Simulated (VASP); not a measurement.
# Pt in VASP: further runs

The runs below take Pt through electric field gradients, with PBE.

Everything below comes from runs of VASP 6.6.1. Logs are shortened: lines on timing, memory, paths and dates and some standing lists are left out, and cuts for length are marked.

**1. The cell of the first run**

Symmetry: P4/mmm, No. 123, tetragonal system. The conventional cell has a = 2.651 Å, b = 2.651 Å, c = 2.625 Å, α = 90.00°, β = 90.00°, γ = 90.00°. Within 3.5 Å of Pt (site symmetry 4/mmm) lie 6 Pt at 2.62 to 2.65 Å.

This isn't the form of Pt at room conditions, which is fcc.

**2. Electric field gradients, PBE (x and y stretched by +1 %, z held)**

INCAR

```
SYSTEM = Pt
  ALGO = Normal
  EDIFF = 1E-8
  ENCUT = 400
  GGA = PE
  GGA_COMPAT = .FALSE.
  ISIF = 2
  ISMEAR = -1
  LASPH = .TRUE.
  LCHARG = .FALSE.
  LEFG = .TRUE.
  LREAL = .FALSE.
  LWAVE = .FALSE.
  NBANDS = 11
  NELM = 120
  PREC = Accurate
  SIGMA = 0.08
```

KPOINTS

```
k-points
0
G
  12 12 12
  0 0 0
```

POSCAR

```
Pt
1.0
    2.6510982664      0.0000000000      0.0000000000
    0.0000000000      2.6510982664      0.0000000000
    0.0000000000      0.0000000000      2.6248497688
Pt
1
Direct
    0.0000000000      0.0000000000      0.0000000000
```

Potentials or basis: VASP PAW PBE potentials, release 64 (Pt).

Run with:

```
> cat potpaw_PBE.64/Pt/POTCAR > POTCAR
> mpirun -np 1 vasp_std > vasp.out
```

OUTCAR:

```text
SYSTEM = Pt
   EDIFF = 1E-8
   ENCUT = 400
   GGA = PE
   ISIF = 2
   ISMEAR = -1
   LASPH = .TRUE.
   LREAL = .FALSE.
   NELM = 120
   PREC = Accurate

 ion  position               nearest neighbor table
   1  0.000  0.000  0.000-

  LATTYP: Found a simple tetragonal cell.
 ALAT       =     2.6510982664
 C/A-ratio  =     0.9900990099

  Lattice vectors:

 A1 = (   2.6510982664,   0.0000000000,   0.0000000000)
 A2 = (   0.0000000000,   2.6510982664,   0.0000000000)
 A3 = (   0.0000000000,   0.0000000000,   2.6248497688)

Analysis of symmetry for initial positions (statically):
=====================================================================
 Subroutine PRICEL returns:
 Original cell was already a primitive cell.

 Routine SETGRP: Setting up the symmetry group for a
 simple tetragonal supercell.

 Subroutine GETGRP returns: Found 16 space group operations
 (whereof 16 operations were pure point group operations)
 out of a pool of 16 trial point group operations.

The static configuration has the point symmetry D_4h.

Analysis of symmetry for dynamics (positions and initial velocities):
=====================================================================
 Subroutine PRICEL returns:
 Original cell was already a primitive cell.

 Routine SETGRP: Setting up the symmetry group for a
 simple tetragonal supercell.

 Subroutine GETGRP returns: Found 16 space group operations
 (whereof 16 operations were pure point group operations)
 out of a pool of 16 trial point group operations.

The dynamic configuration has the point symmetry D_4h.

 Subroutine INISYM returns: Found 16 space group operations
 (whereof 16 operations are pure point group operations),
 and found     1 'primitive' translations

----------------------------------------------------------------------------------------

                                     Primitive cell

  volume of cell :      18.4483

  direct lattice vectors                    reciprocal lattice vectors
     2.651098266  0.000000000  0.000000000     0.377202163  0.000000000  0.000000000
     0.000000000  2.651098266  0.000000000     0.000000000  0.377202163  0.000000000
     0.000000000  0.000000000  2.624849769     0.000000000  0.000000000  0.380974184

  length of vectors
     2.651098266  2.651098266  2.624849769     0.377202163  0.377202163  0.380974184

  position of ions in fractional coordinates (direct lattice)
     0.000000000  0.000000000  0.000000000

  ion indices of the primitive-cell ions
   primitive index   ion index
                 1           1

----------------------------------------------------------------------------------------

 KPOINTS: k-points

Automatic generation of k-mesh.
 Grid dimensions read from file:
 generate k-points for:   12   12   12

 Generating k-lattice:

  Cartesian coordinates                     Fractional coordinates (reciprocal lattice)
     0.031433514  0.000000000  0.000000000     0.083333333  0.000000000  0.000000000
     0.000000000  0.031433514  0.000000000     0.000000000  0.083333333  0.000000000
     0.000000000  0.000000000  0.031747849     0.000000000  0.000000000  0.083333333

  Length of vectors
     0.031433514  0.031433514  0.031747849

  Shift w.r.t. Gamma in fractional coordinates (k-lattice)
     0.000000000  0.000000000  0.000000000

 Subroutine IBZKPT returns following result:
 ===========================================

 Found    196 irreducible k-points:

 Following reciprocal coordinates:
            Coordinates               Weight
  0.000000  0.000000  0.000000      1.000000
  0.083333  0.000000  0.000000      4.000000
  0.166667  0.000000  0.000000      4.000000
  0.250000  0.000000  0.000000      4.000000
  0.333333  0.000000  0.000000      4.000000
  0.416667  0.000000  0.000000      4.000000
[... 16 lines left out ...]
  0.333333  0.333333  0.000000      4.000000
  0.416667  0.333333  0.000000      8.000000
 [... further k-points ...]
   k-points           NKPTS =    196   k-points in BZ     NKDIM =    196   number of bands    NBANDS=     11
   number of dos      NEDOS =    301   number of ions     NIONS =      1
   total plane-waves  NPLWV =   5832
   dimension x,y,z NGX =    18 NGY =   18 NGZ =   18
   dimension x,y,z NGXF=    36 NGYF=   36 NGZF=   36
   ions per type =               1
   NGX,Y,Z   is equivalent  to a cutoff of  11.29, 11.29, 11.40 a.u.
   NGXF,Y,Z  is equivalent  to a cutoff of  22.57, 22.57, 22.80 a.u.
 SYSTEM =  Pt
   PREC   = accura    normal or accurate (medium, high low for compatibility)
   ISTART =      0    job   : 0-new  1-cont  2-samecut
   ICHARG =      2    charge: 1-file 2-atom 10-const
   ISPIN  =      1    spin polarized calculation?
   LNONCOLLINEAR =      F non collinear calculations
   LSORBIT =      F    spin-orbit coupling
   LASPH  =      T    aspherical Exc in radial PAW
   ENCUT  =  400.0 eV  29.40 Ry    5.42 a.u.   4.32  4.32  4.28*2*pi/ulx,y,z
   NELM   =    120;   NELMIN=  2; NELMDL= -5     # of ELM steps
   EDIFF  = 0.1E-07   stopping-criterion for ELM
   LREAL  =      F    real-space projection
   EDIFFG = 0.1E-06   stopping-criterion for IOM
   NSW    =      0    number of steps for IOM
   IBRION =     -1    ionic relax: 0-MD 1-quasi-New 2-CG
   NFREE  =      0    steps in history (QN), initial steepest desc. (CG)
   ISIF   =      2    stress and relaxation
   ISYM   =      2    0-nonsym 1-usesym 2-fastsym
   POTIM  = 0.5000    time-step for ionic-motion
   TEBEG  =    0.0;   TEEND  =   0.0 temperature during run
   PSTRESS=    0.0 pullay stress
   NELECT =      10.0000    total number of electrons
   NUPDOWN=      -1.0000    fix difference up-down
   EMIN   =  10.00;   EMAX   =-10.00  energy-range for DOS
   EFERMI =   0.00;   METHOD = LEGACY
   ISMEAR =    -1;   SIGMA  =   0.08  broadening in eV -4-tet -1-fermi 0-gaus
   EFERMI_NEDOS =   21; number of points for ismear=-14 and -15
   IALGO  =     38    algorithm
   IMIX   =      4    mixing-type and parameters
     AMIX     =   0.40;   BMIX     =  1.00
     AMIX_MAG =   1.60;   BMIX_MAG =  1.00
  volume/ion in A,a.u.               =      18.45       124.50
  Fermi-wavevector in a.u.,A,eV,Ry     =   1.334820  2.522445 24.242115  1.781745
  Thomas-Fermi vector in A             =   2.463572
   LORBIT       =      0    0 simple, 1 ext, 2 COOP (PROOUT), +10 PAW based schemes
   GGA     = PE    functional components
   LHFCALC =     F    Hartree Fock is set to
   AEXX    =    0.0000 exact exchange contribution
   IVDW    =     0    specifies the selected vdW correction
   LEPSILON=     F    determine dielectric tensor
   LRPA    =     F    only Hartree local field effects (RPA)
 non-spin polarized calculation
  energy-cutoff  :      400.00
  volume of cell :       18.45
 maximum number of plane-waves:       345
 NGX is ok and might be reduce to    18
   NGX =  9   NGY =  9   NGZ =  9

 number of electron      10.0000004 magnetization

 Free energy of the ion-electron system (eV)
  ---------------------------------------------------
  ext. energy  EPLUGINS =         0.00000000
  ---------------------------------------------------
  free energy    TOTEN  =        -5.65950853 eV

  energy without entropy =       -5.63060902  energy(sigma->0) =       -5.64505877

 E-fermi :   7.8192     XC(G=0): -12.1529

 val. band max:        7.8169330454   @ k =   0.4167   0.1667   0.0000
 cond. band min:       7.8277009879   @ k =   0.0833   0.0833   0.0833
 fundamental gap:      0.0107679426
 Fermi energy:         7.8191882194

 k-point     1 :       0.0000    0.0000    0.0000
  band No.  band energies     occupation
      1      -0.3170      2.00000
      2       2.3869      2.00000
      3       2.4606      2.00000
      4       8.0948      0.06181
      5       8.1523      0.03060
      6       8.1523      0.03060
      7      22.7894      0.00000
      8      22.7894      0.00000
      9      23.2008      0.00000
     10      28.4987      0.00000
     11      31.1072      0.00000

 k-point     2 :       0.0833    0.0000    0.0000
  band No.  band energies     occupation
      1      -0.1297      2.00000
      2       2.4337      2.00000
      3       2.6147      2.00000
      4       7.9311      0.39601
      5       7.9924      0.20587
      6       8.1649      0.02620
      7      21.5187      0.00000
      8      23.1235      0.00000
      9      23.5327      0.00000
     10      29.2562      0.00000
     11      30.1816      0.00000
[... 295 lines left out ...]
 k-point    24 :       0.4167    0.3333    0.0000
  band No.  band energies     occupation
      1       2.9096      2.00000
      2       3.1317      2.00000
      3       6.5422      2.00000
      4       6.8586      1.99999
      5       6.9130      1.99998
      6       9.3873      0.00000
      7      14.1436      0.00000
      8      19.3896      0.00000
      9      23.2476      0.00000
     10      28.5390      0.00000
     11      31.2766      0.00000

 [... further k-points ...]

------------------------ aborting loop because EDIFF is reached ----------------------------------------

  FORCE on cell =-STRESS in cart. coord.  units (eV):
  Direction    XX          YY          ZZ          XY          YZ          ZX
  --------------------------------------------------------------------------------------
  -------------------------------------------------------------------------------------
  Total       -0.5793238     -0.5793238     -0.1884418      0.0000000     -0.0000000      0.0000000
  in kB      -50.3124923    -50.3124923    -16.3655907      0.0000000     -0.0000000      0.0000000
  external PRESSURE =     -38.9968585 kB  Pullay stress =       0.0000000 kB

 VOLUME and BASIS-vectors are now :
 -----------------------------------------------------------------------------
  energy-cutoff  :      400.00
  volume of cell :       18.45
      direct lattice vectors                 reciprocal lattice vectors
     2.651098266  0.000000000  0.000000000     0.377202163  0.000000000  0.000000000
     0.000000000  2.651098266  0.000000000     0.000000000  0.377202163  0.000000000
     0.000000000  0.000000000  2.624849769     0.000000000  0.000000000  0.380974184

 POSITION                                       TOTAL-FORCE (eV/Angst)
 -----------------------------------------------------------------------------------
      0.00000      0.00000      0.00000         0.000000      0.000000      0.000000
 -----------------------------------------------------------------------------------
    total drift:                                0.000000      0.000000      0.000000

  FREE ENERGIE OF THE ION-ELECTRON SYSTEM (eV)
  ---------------------------------------------------
  free  energy   TOTEN  =        -5.6595085313 eV

  energy  without entropy=       -5.6306090176  energy(sigma->0) =       -5.64505877

 Electric field gradients (V/A^2)
---------------------------------------------------------------------
 ion       V_xx      V_yy      V_zz      V_xy      V_xz      V_yz
---------------------------------------------------------------------
   1       3.630     3.630    -7.261     0.000    -0.000    -0.000
---------------------------------------------------------------------

 Electric field gradients after diagonalization (V/A^2)
 (convention: |V_zz| > |V_xx| > |V_yy|)
----------------------------------------------------------------------
 ion       V_xx      V_yy      V_zz     asymmetry (V_yy - V_xx)/ V_zz
----------------------------------------------------------------------
   1       3.630     3.630    -7.261       0.000
----------------------------------------------------------------------

           NMR quadrupolar parameters

 Cq : quadrupolar parameter    Cq=e*Q*V_zz/h
 eta: asymmetry parameters     (V_yy - V_xx)/ V_zz
 Q  : nuclear electric quadrupole moment in mb (millibarn)
----------------------------------------------------------------------
 ion       Cq(MHz)       eta       Q (mb)
----------------------------------------------------------------------
   1      -0.018       0.000       1.000
----------------------------------------------------------------------
```

It took 32 s on 1 thread of Intel Xeon 8481C, shared host; peak memory 0.14 GiB.

What came out:

```
Free energy                             : -5.6595 eV
Pressure                                : -3.9 GPa
Band gap on the k mesh                  : zero (bands 5 and 6 overlap by 2.95 eV)
Largest electric field gradient by atom : Pt -7.3 V/Å²
```

Electric field gradients, principal values (V/Å²):
```
atom  least  middle  greatest (by size)
1 Pt  3.630   3.630              -7.261
```

Caveat: the cell differs from its parent crystal (x and y stretched by +1 %, z held); the cell stands under tension; without QUAD_EFG the Cq values of the log hold for a quadrupole moment of 1 mb, not for the nuclei; spin-orbit coupling is left out, which moves the levels of the heavy elements.

**3. Electric field gradients, PBE (equal xy, yz and zx shear strains of +3 %)**

INCAR

```
PREC = Accurate
ENCUT = 400
EDIFF = 1E-8
ISMEAR = -1
SIGMA = 0.08
LREAL = False
LASPH = True
NELM = 120
ALGO = Normal
ISIF = 2
LWAVE = False
LCHARG = False
GGA = PE
LEFG = True
NBANDS = 11
GGA_COMPAT = False
```

KPOINTS

```
Automatic mesh
0
Gamma
  12 12 12
```

POSCAR

```
Pt
1.0
    2.6248497688      0.0393727465      0.0393727465
    0.0393727465      2.6248497688      0.0393727465
    0.0393727465      0.0393727465      2.6248497688
Pt
1
Direct
    0.0000000000      0.0000000000      0.0000000000
```

Potentials or basis: VASP PAW PBE potentials, release 64 (Pt).

Run with:

```
> cat potpaw_PBE.64/Pt/POTCAR > POTCAR
> mpirun -np 1 vasp_std > vasp.out
```

OUTCAR:

```text
PREC = Accurate
   ENCUT = 400
   EDIFF = 1E-8
   ISMEAR = -1
   LREAL = False
   LASPH = True
   NELM = 120
   ISIF = 2
   GGA = PE

 ion  position               nearest neighbor table
   1  0.000  0.000  0.000-

  LATTYP: Found a trigonal (rhomboedric) cell.
 ALAT       =     2.6254402936
 COS(alpha) =     0.0302114048

  Lattice vectors:

 A1 = (   2.6248497688,   0.0393727465,   0.0393727465)
[... 544 lines left out ...]
 -----------------------------------------------------------------------------------
    total drift:                                0.000000      0.000000      0.000000

  FREE ENERGIE OF THE ION-ELECTRON SYSTEM (eV)
  ---------------------------------------------------
  free  energy   TOTEN  =        -5.6647721362 eV

  energy  without entropy=       -5.6367388510  energy(sigma->0) =       -5.65075549

 Electric field gradients (V/A^2)
---------------------------------------------------------------------
 ion       V_xx      V_yy      V_zz      V_xy      V_xz      V_yz
---------------------------------------------------------------------
   1      -0.000    -0.000    -0.000   -13.650   -13.650   -13.650
---------------------------------------------------------------------

 Electric field gradients after diagonalization (V/A^2)
 (convention: |V_zz| > |V_xx| > |V_yy|)
----------------------------------------------------------------------
 ion       V_xx      V_yy      V_zz     asymmetry (V_yy - V_xx)/ V_zz
----------------------------------------------------------------------
   1      13.650    13.650   -27.301       0.000
----------------------------------------------------------------------

           NMR quadrupolar parameters

 Cq : quadrupolar parameter    Cq=e*Q*V_zz/h
 eta: asymmetry parameters     (V_yy - V_xx)/ V_zz
 Q  : nuclear electric quadrupole moment in mb (millibarn)
----------------------------------------------------------------------
 ion       Cq(MHz)       eta       Q (mb)
----------------------------------------------------------------------
   1      -0.066       0.000       1.000
----------------------------------------------------------------------
```

OSZICAR:

```text
N       E                     dE             d eps       ncg     rms          rms(c)
DAV:   1     0.289029867882E+02    0.28903E+02   -0.45018E+03  4561   0.657E+02
DAV:   2    -0.561074268993E+01   -0.34514E+02   -0.33005E+02  4713   0.146E+02
DAV:   3    -0.600846313578E+01   -0.39772E+00   -0.39570E+00  4904   0.148E+01
DAV:   4    -0.601054309877E+01   -0.20800E-02   -0.20798E-02  4713   0.124E+00
DAV:   5    -0.601056565322E+01   -0.22554E-04   -0.22555E-04  4935   0.124E-01    0.883E+00
DAV:   6    -0.568746203145E+01    0.32310E+00   -0.88117E-01  4422   0.712E+00    0.468E+00
DAV:   7    -0.566742020009E+01    0.20042E-01   -0.62525E-02  4864   0.191E+00    0.224E+00
DAV:   8    -0.566487388666E+01    0.25463E-02   -0.33432E-03  4629   0.487E-01    0.340E-01
DAV:   9    -0.566476885425E+01    0.10503E-03   -0.75838E-05  4764   0.760E-02    0.308E-02
DAV:  10    -0.566477243887E+01   -0.35846E-05   -0.24606E-06  4946   0.136E-02    0.549E-03
DAV:  11    -0.566477221292E+01    0.22595E-06   -0.53745E-08  5063   0.182E-03    0.173E-03
DAV:  12    -0.566477213980E+01    0.73122E-07   -0.81355E-09  4263   0.697E-04    0.257E-04
DAV:  13    -0.566477213621E+01    0.35893E-08   -0.40707E-10  2580   0.156E-04
   1 F= -.56647721E+01 E0= -.56507555E+01  d E =-.280333E-01
```

stdout:

```text
POSCAR found type information on POSCAR Pt
 POSCAR found :  1 types and       1 ions
 scaLAPACK will be used
 LDA part: xc-table for (Slater+PW92), standard interpolation
 POSCAR, INCAR and KPOINTS ok, starting setup
 FFT: planning ... GRIDC
 FFT: planning ... GRID_SOFT
 FFT: planning ... GRID
 WAVECAR not read
 entering main loop
ion   1
```

It took 14 s on 1 thread of Intel Xeon (Emerald Rapids), shared host; peak memory 0.14 GiB.

What came out:

| Property | Result |
| --- | --- |
| Free energy | -5.6648 eV |
| Pressure | -0.5 GPa |
| Band gap on the k mesh | zero (bands 5 and 6 overlap by 3.13 eV) |
| Largest electric field gradient by atom | Pt -27.3 V/Å² |

Electric field gradients, principal values (V/Å²):
```tsv
atom	least	middle	greatest (by size)
1 Pt	13.650	13.650	-27.301
```

Caveat: the cell differs from its parent crystal (equal xy, yz and zx shear strains of +3 %); without QUAD_EFG the Cq values of the log hold for a quadrupole moment of 1 mb, not for the nuclei; spin-orbit coupling is left out, which moves the levels of the heavy elements.
